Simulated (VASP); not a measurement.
# ZrB in VASP: settings compared

Aim: see how the results for ZrB move with the level of theory and the settings. Levels: PBE, PBE0. Tasks: single point.

Program: VASP 6.6.1. These are calculated values, not measurements. Logs are shortened: lines on timing, memory, paths and dates and some standing lists are left out, and cuts for length are marked.

### 1 The cell of the first run

The typed cell holds 2 atoms: a = 3.288 Å, b = 3.288 Å, c = 3.288 Å, α = 60.00°, β = 60.00°, γ = 60.00°.

### 2 Single point, PBE (atoms moved at random)

The input, INCAR:

```
  PREC = Accurate
  ENCUT = 520
  EDIFF = 1E-6
  ISMEAR = -1
  SIGMA = 0.05
  LREAL = F
  LASPH = T
  NELM = 100
  ALGO = Normal
  ISIF = 2
  LWAVE = F
  LCHARG = T
  GGA = PE
  LELF = T
  LVHAR = T
  NBANDS = 14
```

The input, KPOINTS:

```
regular mesh
0
Gamma
  10 10 10
```

The input, POSCAR:

```
ZrB
1.0
    0.0000000000      2.3250000000      2.3250000000
    2.3250000000      0.0000000000      2.3250000000
    2.3250000000      2.3250000000      0.0000000000
Zr B
1 1
Direct
   -0.0015920000      0.0098860000      0.0041700000
    0.5024290000      0.4913190000      0.5152160000
```

Potentials or basis: VASP PAW PBE potentials, release 64 (Zr_sv, B).

The run is started by

```console
$ cat potpaw_PBE.64/Zr_sv/POTCAR potpaw_PBE.64/B/POTCAR > POTCAR
$ mpirun -np 1 vasp_std > vasp.out
```

OUTCAR:

```text
PREC = Accurate
   ENCUT = 520
   EDIFF = 1E-6
   ISMEAR = -1
   LREAL = F
   LASPH = T
   NELM = 100
   ISIF = 2
   GGA = PE

 ion  position               nearest neighbor table
   1  0.998  0.010  0.004-   2 2.29   2 2.29   2 2.31   2 2.34   2 2.36   2 2.36
   2  0.502  0.491  0.515-   1 2.29   1 2.29   1 2.31   1 2.34   1 2.36   1 2.36

  LATTYP: Found a face centered cubic cell.
 ALAT       =     4.6500000000

  Lattice vectors:

 A1 = (   0.0000000000,   2.3250000000,   2.3250000000)
 A2 = (   2.3250000000,   0.0000000000,   2.3250000000)
 A3 = (   2.3250000000,   2.3250000000,   0.0000000000)

Analysis of symmetry for initial positions (statically):
=====================================================================
 Subroutine PRICEL returns:
 Original cell was already a primitive cell.

 Routine SETGRP: Setting up the symmetry group for a
 face centered cubic supercell.

 Subroutine GETGRP returns: Found  1 space group operations
 (whereof  1 operations were pure point group operations)
 out of a pool of 48 trial point group operations.

The static configuration has the point symmetry C_1 .

Analysis of symmetry for dynamics (positions and initial velocities):
=====================================================================
 Subroutine PRICEL returns:
 Original cell was already a primitive cell.

 Routine SETGRP: Setting up the symmetry group for a
 face centered cubic supercell.

 Subroutine GETGRP returns: Found  1 space group operations
 (whereof  1 operations were pure point group operations)
 out of a pool of 48 trial point group operations.

The dynamic configuration has the point symmetry C_1 .

 Subroutine INISYM returns: Found  1 space group operations
 (whereof  1 operations are pure point group operations),
 and found     1 'primitive' translations

----------------------------------------------------------------------------------------

                                     Primitive cell

  volume of cell :      25.1362

  direct lattice vectors                    reciprocal lattice vectors
     0.000000000  2.325000000  2.325000000    -0.215053763  0.215053763  0.215053763
     2.325000000  0.000000000  2.325000000     0.215053763 -0.215053763  0.215053763
     2.325000000  2.325000000  0.000000000     0.215053763  0.215053763 -0.215053763

  length of vectors
     3.288046533  3.288046533  3.288046533     0.372484045  0.372484045  0.372484045

  position of ions in fractional coordinates (direct lattice)
     0.998408000  0.009886000  0.004170000
     0.502429000  0.491319000  0.515216000

  ion indices of the primitive-cell ions
   primitive index   ion index
                 1           1
                 2           2

----------------------------------------------------------------------------------------

 KPOINTS: regular mesh

Automatic generation of k-mesh.
 Grid dimensions read from file:
 generate k-points for:   10   10   10

 Generating k-lattice:

  Cartesian coordinates                     Fractional coordinates (reciprocal lattice)
    -0.021505376  0.021505376  0.021505376     0.100000000  0.000000000  0.000000000
     0.021505376 -0.021505376  0.021505376     0.000000000  0.100000000  0.000000000
     0.021505376  0.021505376 -0.021505376     0.000000000  0.000000000  0.100000000

  Length of vectors
     0.037248404  0.037248404  0.037248404

  Shift w.r.t. Gamma in fractional coordinates (k-lattice)
     0.000000000  0.000000000  0.000000000

 Subroutine IBZKPT returns following result:
 ===========================================

 Found    504 irreducible k-points:

 Following reciprocal coordinates:
            Coordinates               Weight
  0.000000  0.000000  0.000000      1.000000
  0.100000  0.000000  0.000000      2.000000
  0.000000  0.100000  0.000000      2.000000
  0.000000  0.000000  0.100000      2.000000
  0.100000  0.100000  0.100000      2.000000
  0.200000  0.000000  0.000000      2.000000
[... 16 lines left out ...]
  0.000000  0.100000  0.100000      2.000000
  0.100000  0.000000  0.100000      2.000000
 [... further k-points ...]
   k-points           NKPTS =    504   k-points in BZ     NKDIM =    504   number of bands    NBANDS=     14
   number of dos      NEDOS =    301   number of ions     NIONS =      2
   total plane-waves  NPLWV =  13824
   dimension x,y,z NGX =    24 NGY =   24 NGZ =   24
   dimension x,y,z NGXF=    48 NGYF=   48 NGZF=   48
   ions per type =               1   1
   NGX,Y,Z   is equivalent  to a cutoff of  12.13, 12.13, 12.13 a.u.
   NGXF,Y,Z  is equivalent  to a cutoff of  24.27, 24.27, 24.27 a.u.
 SYSTEM =  unknown system
   PREC   = accura    normal or accurate (medium, high low for compatibility)
   ISTART =      0    job   : 0-new  1-cont  2-samecut
   ICHARG =      2    charge: 1-file 2-atom 10-const
   ISPIN  =      1    spin polarized calculation?
   LNONCOLLINEAR =      F non collinear calculations
   LSORBIT =      F    spin-orbit coupling
   LASPH  =      T    aspherical Exc in radial PAW
   ENCUT  =  520.0 eV  38.22 Ry    6.18 a.u.   6.11  6.11  6.11*2*pi/ulx,y,z
   NELM   =    100;   NELMIN=  2; NELMDL= -5     # of ELM steps
   EDIFF  = 0.1E-05   stopping-criterion for ELM
   LREAL  =      F    real-space projection
   EDIFFG = 0.1E-04   stopping-criterion for IOM
   NSW    =      0    number of steps for IOM
   IBRION =     -1    ionic relax: 0-MD 1-quasi-New 2-CG
   NFREE  =      0    steps in history (QN), initial steepest desc. (CG)
   ISIF   =      2    stress and relaxation
   ISYM   =      2    0-nonsym 1-usesym 2-fastsym
   POTIM  = 0.5000    time-step for ionic-motion
   TEBEG  =    0.0;   TEEND  =   0.0 temperature during run
   PSTRESS=    0.0 pullay stress
   NELECT =      15.0000    total number of electrons
   NUPDOWN=      -1.0000    fix difference up-down
   EMIN   =  10.00;   EMAX   =-10.00  energy-range for DOS
   EFERMI =   0.00;   METHOD = LEGACY
   ISMEAR =    -1;   SIGMA  =   0.05  broadening in eV -4-tet -1-fermi 0-gaus
   EFERMI_NEDOS =   21; number of points for ismear=-14 and -15
   IALGO  =     38    algorithm
   IMIX   =      4    mixing-type and parameters
     AMIX     =   0.40;   BMIX     =  1.00
     AMIX_MAG =   1.60;   BMIX_MAG =  1.00
  volume/ion in A,a.u.               =      12.57        84.81
  Fermi-wavevector in a.u.,A,eV,Ry     =   1.378285  2.604581 25.846565  1.899669
  Thomas-Fermi vector in A             =   2.503360
   LORBIT       =      0    0 simple, 1 ext, 2 COOP (PROOUT), +10 PAW based schemes
   GGA     = PE    functional components
   LHFCALC =     F    Hartree Fock is set to
   AEXX    =    0.0000 exact exchange contribution
   IVDW    =     0    specifies the selected vdW correction
   LEPSILON=     F    determine dielectric tensor
   LRPA    =     F    only Hartree local field effects (RPA)
 non-spin polarized calculation
  energy-cutoff  :      520.00
  volume of cell :       25.14
 maximum number of plane-waves:       700
   NGX = 13   NGY = 13   NGZ = 13

 number of electron      15.0000000 magnetization

 Free energy of the ion-electron system (eV)
  ---------------------------------------------------
  ext. energy  EPLUGINS =         0.00000000
  ---------------------------------------------------
  free energy    TOTEN  =       -15.57386636 eV

  energy without entropy =      -15.56567096  energy(sigma->0) =      -15.56976866

 E-fermi :   9.0153     XC(G=0): -12.2209

 val. band max:        8.9883102369   @ k =  -0.2000  -0.3000  -0.2000
 cond. band min:       9.0260806669   @ k =   0.2000   0.4000  -0.1000
 fundamental gap:      0.0377704300
 Fermi energy:         9.0152553612

 k-point     1 :       0.0000    0.0000    0.0000
  band No.  band energies     occupation
      1     -37.7549      2.00000
      2     -15.4970      2.00000
      3     -15.4964      2.00000
      4     -15.4950      2.00000
      5       0.6877      2.00000
      6      10.8863      0.00000
      7      10.9130      0.00000
      8      10.9370      0.00000
      9      12.4352      0.00000
     10      12.5449      0.00000
     11      12.8994      0.00000
     12      13.0501      0.00000
     13      13.1304      0.00000
     14      20.1571      0.00000

 k-point     2 :       0.1000    0.0000    0.0000
  band No.  band energies     occupation
      1     -37.7436      2.00000
      2     -15.5947      2.00000
      3     -15.5055      2.00000
      4     -15.5047      2.00000
      5       0.9600      2.00000
      6      10.1175      0.00000
      7      10.6181      0.00000
      8      10.6542      0.00000
      9      11.6114      0.00000
     10      11.6373      0.00000
     11      13.1698      0.00000
     12      14.8075      0.00000
     13      14.8589      0.00000
     14      20.8179      0.00000

 k-point     3 :       0.0000    0.1000    0.0000
  band No.  band energies     occupation
      1     -37.7436      2.00000
      2     -15.5939      2.00000
      3     -15.5061      2.00000
      4     -15.5048      2.00000
      5       0.9597      2.00000
      6      10.1389      0.00000
      7      10.6071      0.00000
      8      10.6193      0.00000
      9      11.6066      0.00000
     10      11.6340      0.00000
     11      13.2455      0.00000
     12      14.8073      0.00000
     13      14.8142      0.00000
     14      20.8188      0.00000

 k-point     4 :       0.0000    0.0000    0.1000
  band No.  band energies     occupation
      1     -37.7436      2.00000
      2     -15.5945      2.00000
      3     -15.5061      2.00000
      4     -15.5044      2.00000
      5       0.9599      2.00000
      6      10.1238      0.00000
      7      10.6273      0.00000
      8      10.6309      0.00000
      9      11.5965      0.00000
     10      11.6497      0.00000
     11      13.1933      0.00000
     12      14.8159      0.00000
     13      14.8366      0.00000
     14      20.8182      0.00000

 k-point     5 :       0.1000    0.1000    0.1000
  band No.  band energies     occupation
      1     -37.7436      2.00000
      2     -15.5947      2.00000
      3     -15.5055      2.00000
      4     -15.5048      2.00000
      5       0.9600      2.00000
      6      10.1173      0.00000
      7      10.6179      0.00000
      8      10.6549      0.00000
      9      11.6127      0.00000
     10      11.6361      0.00000
     11      13.1690      0.00000
[... 276 lines left out ...]
 k-point    22 :       0.1000    0.1000    0.0000
  band No.  band energies     occupation
      1     -37.7398      2.00000
      2     -15.5875      2.00000
      3     -15.5290      2.00000
      4     -15.5273      2.00000
      5       1.0454      2.00000
      6       9.9914      0.00000
      7      10.4456      0.00000
      8      10.6561      0.00000
      9      10.7239      0.00000
     10      12.7933      0.00000
     11      13.6201      0.00000
     12      13.6900      0.00000
     13      15.7517      0.00000
     14      21.0264      0.00000

 k-point    23 :       0.0000    0.1000    0.1000
  band No.  band energies     occupation
      1     -37.7398      2.00000
      2     -15.5860      2.00000
      3     -15.5293      2.00000
      4     -15.5285      2.00000
      5       1.0453      2.00000
      6       9.9815      0.00000
      7      10.4307      0.00000
      8      10.6536      0.00000
      9      10.7679      0.00000
     10      12.7584      0.00000
     11      13.6020      0.00000
     12      13.7240      0.00000
     13      15.7540      0.00000
     14      21.0263      0.00000

 k-point    24 :       0.1000    0.0000    0.1000
  band No.  band energies     occupation
      1     -37.7398      2.00000
      2     -15.5876      2.00000
      3     -15.5288      2.00000
      4     -15.5273      2.00000
      5       1.0454      2.00000
      6       9.9923      0.00000
      7      10.4482      0.00000
      8      10.6543      0.00000
      9      10.7206      0.00000
     10      12.7971      0.00000
     11      13.6206      0.00000
     12      13.6877      0.00000
     13      15.7515      0.00000
     14      21.0264      0.00000

 [... further k-points ...]

------------------------ aborting loop because EDIFF is reached ----------------------------------------

  FORCE on cell =-STRESS in cart. coord.  units (eV):
  Direction    XX          YY          ZZ          XY          YZ          ZX
  --------------------------------------------------------------------------------------
  -------------------------------------------------------------------------------------
  Total        5.4534368      5.4931771      5.4896528      0.0111507      0.0214376     -0.0107732
  in kB      347.6017841    350.1348296    349.9101918      0.7107481      1.3664310     -0.6866821
  external PRESSURE =     349.2156018 kB  Pullay stress =       0.0000000 kB

 VOLUME and BASIS-vectors are now :
 -----------------------------------------------------------------------------
  energy-cutoff  :      520.00
  volume of cell :       25.14
      direct lattice vectors                 reciprocal lattice vectors
     0.000000000  2.325000000  2.325000000    -0.215053763  0.215053763  0.215053763
     2.325000000  0.000000000  2.325000000     0.215053763 -0.215053763  0.215053763
     2.325000000  2.325000000  0.000000000     0.215053763  0.215053763 -0.215053763

 POSITION                                       TOTAL-FORCE (eV/Angst)
 -----------------------------------------------------------------------------------
      0.03268      2.33099      2.34428        -0.169554      0.340650     -0.328785
      2.34019      2.36602      2.31046         0.169554     -0.340650      0.328785
 -----------------------------------------------------------------------------------
    total drift:                                0.000026     -0.000048      0.000053

  FREE ENERGIE OF THE ION-ELECTRON SYSTEM (eV)
  ---------------------------------------------------
  free  energy   TOTEN  =       -15.5738663638 eV

  energy  without entropy=      -15.5656709567  energy(sigma->0) =      -15.56976866
```

Wall time 3.1 min (1 thread of Intel Xeon 8259CL, shared host); peak memory 0.29 GiB.

What came out:

| Property | Result |
| --- | --- |
| Free energy | -15.5739 eV |
| Pressure | 34.9 GPa |
| Largest force | 0.503 eV/Å |
| Band gap on the k mesh | zero (an odd number of electrons rules out a gap without spin polarisation) |

Forces on the atoms (eV/Å):
```
Zr  -0.170  0.341 -0.329
B    0.170 -0.341  0.329
```

Stress tensor (GPa, compression positive):
```
34.76  0.07 -0.07
 0.07 35.01  0.14
-0.07  0.14 34.99
```

Caveat: the cell differs from its parent crystal (atoms moved at random); the cell stands under pressure.

### 3 Single point, PBE0

This run uses another cell than the first one, of 12.32 Å³/atom.

The input, POSCAR:

```
ZrB
1.0
    0.0000000000      2.3093955030      2.3093955030
    2.3093955030      0.0000000000      2.3093955030
    2.3093955030      2.3093955030      0.0000000000
Zr B
1 1
Direct
    0.0000000000      0.0000000000      0.0000000000
    0.5000000000      0.5000000000      0.5000000000
```

The input, INCAR.step1:

```
PREC = Accurate
ENCUT = 520
EDIFF = 1E-5
ISMEAR = -1
SIGMA = 0.05
LREAL = False
LASPH = True
NELM = 80
ALGO = Normal
ISIF = 2
LWAVE = True
LCHARG = False
GGA = PE
NBANDS = 14
```

The input, INCAR.step2:

```
PREC = Accurate
ENCUT = 520
EDIFF = 1E-7
ISMEAR = -1
SIGMA = 0.05
LREAL = False
LASPH = True
NELM = 80
ALGO = Normal
ISIF = 2
LWAVE = False
LCHARG = False
GGA = PE
LHFCALC = True
AEXX = 0.25
PRECFOCK = Normal
ISTART = 1
NBANDS = 14
```

The input, KPOINTS:

```
regular mesh
0
Gamma
  6 6 6
```

Potentials or basis: VASP PAW PBE potentials, release 64 (Zr_sv, B).

The run is started by

```console
$ cat potpaw_PBE.64/Zr_sv/POTCAR potpaw_PBE.64/B/POTCAR > POTCAR
$ cp INCAR.step1 INCAR
$ mpirun -np 1 vasp_std > vasp.out
$ cp INCAR.step2 INCAR
$ mpirun -np 1 vasp_std > vasp.out
```

Wall time 29 min (1 thread of Oxide Virtual Turin-like, shared host); peak memory 0.12 GiB.

Results (log left out):

```yaml
Free_energy: -18.8872 eV
Pressure: 39.8 GPa
Band_gap_on_the_k_mesh: zero (an odd number of electrons rules out a gap without spin polarisation)
```

Levels at points of the mesh, in eV from the Fermi level:
| k point | band 4 | band 5 | band 6 | band 7 | band 8 | band 9 | band 10 | band 11 | band 12 | band 13 |
| --- | --- | --- | --- | --- | --- | --- | --- | --- | --- | --- |
| (0.00, 0.00, 0.00) | -26.56 | -9.92 | 3.27 | 3.27 | 3.27 | 5.06 | 5.06 | 5.13 | 5.13 | 5.13 |
| (0.50, 0.00, 0.00) | -26.66 | -5.10 | -4.49 | -1.78 | -1.78 | 7.63 | 7.63 | 9.36 | 9.63 | 15.87 |
| (0.50, 0.50, 0.00) | -26.95 | -7.80 | -1.35 | -0.78 | 3.60 | 3.60 | 7.07 | 8.91 | 8.91 | 12.71 |

Caveat: the k points lie up to 0.39 Å⁻¹ apart, too coarse for converged energies and pressures of a metal; the PAW data sets were made with another functional, which shifts forces and pressure a little.

### 4 Single point, PBE0

The input, POSCAR:

```
ZrB
1.0
    0.0000000000      2.3250000000      2.3250000000
    2.3250000000      0.0000000000      2.3250000000
    2.3250000000      2.3250000000      0.0000000000
Zr B
1 1
Direct
    0.0000000000      0.0000000000      0.0000000000
    0.5000000000      0.5000000000      0.5000000000
```

INCAR.step1 is that of step 3.

INCAR.step2 is that of step 3.

KPOINTS is that of step 3.

The run is started by

```console
$ cat potpaw_PBE.64/Zr_sv/POTCAR potpaw_PBE.64/B/POTCAR > POTCAR
$ cp INCAR.step1 INCAR
$ mpirun -np 1 vasp_std > vasp.out
$ cp INCAR.step2 INCAR
$ mpirun -np 1 vasp_std > vasp.out
```

Wall time 37 min (1 thread of Oxide Virtual Turin-like, shared host); peak memory 0.13 GiB.

Results (log left out):

* Free energy: -19.0028 eV
* Pressure: 33.8 GPa
* Band gap on the k mesh: zero (an odd number of electrons rules out a gap without spin polarisation)

Levels at points of the mesh, in eV from the Fermi level:
| k point | band 4 | band 5 | band 6 | band 7 | band 8 | band 9 | band 10 | band 11 | band 12 | band 13 |
| --- | --- | --- | --- | --- | --- | --- | --- | --- | --- | --- |
| (0.00, 0.00, 0.00) | -26.66 | -9.88 | 3.26 | 3.26 | 3.26 | 4.99 | 4.99 | 5.08 | 5.08 | 5.08 |
| (0.50, 0.00, 0.00) | -26.75 | -5.04 | -4.59 | -1.73 | -1.73 | 7.50 | 7.50 | 9.18 | 9.54 | 15.58 |
| (0.50, 0.50, 0.00) | -27.02 | -7.73 | -1.27 | -0.86 | 3.52 | 3.52 | 6.94 | 8.74 | 8.74 | 12.41 |

Caveat: the k points lie up to 0.39 Å⁻¹ apart, too coarse for converged energies and pressures of a metal; the PAW data sets were made with another functional, which shifts forces and pressure a little.

### 5 Overview

```csv
level,cell,k mesh,grid for exact exchange (PRECFOCK),share of exact exchange,gap on the mesh (eV),pressure (GPa)
PBE,"a = 3.288 Å, angles 60.0°, 2 atoms, atomic positions A",10 × 10 × 10,-,-,none,34.9
PBE0,"a = 3.266 Å, angles 60.0°, 2 atoms, atomic positions B",6 × 6 × 6,Normal,0.25,none,39.8
PBE0,"a = 3.288 Å, angles 60.0°, 2 atoms, atomic positions B",6 × 6 × 6,Normal,0.25,none,33.8
```

Alike in all rows: task single point; potentials or basis VASP PAW PBE potentials, release 64 (Zr_sv, B); no spin polarisation; cutoff (eV) 520; smearing fermi-dirac 0.05 eV.

Caveats: some runs use coarse meshes; the PAW data sets were made with another functional, which shifts forces and pressure a little (at least some runs); the cell stands under pressure (at least some runs).

Total energies depend on the potentials used, so only differences within one code and one set of settings carry meaning.
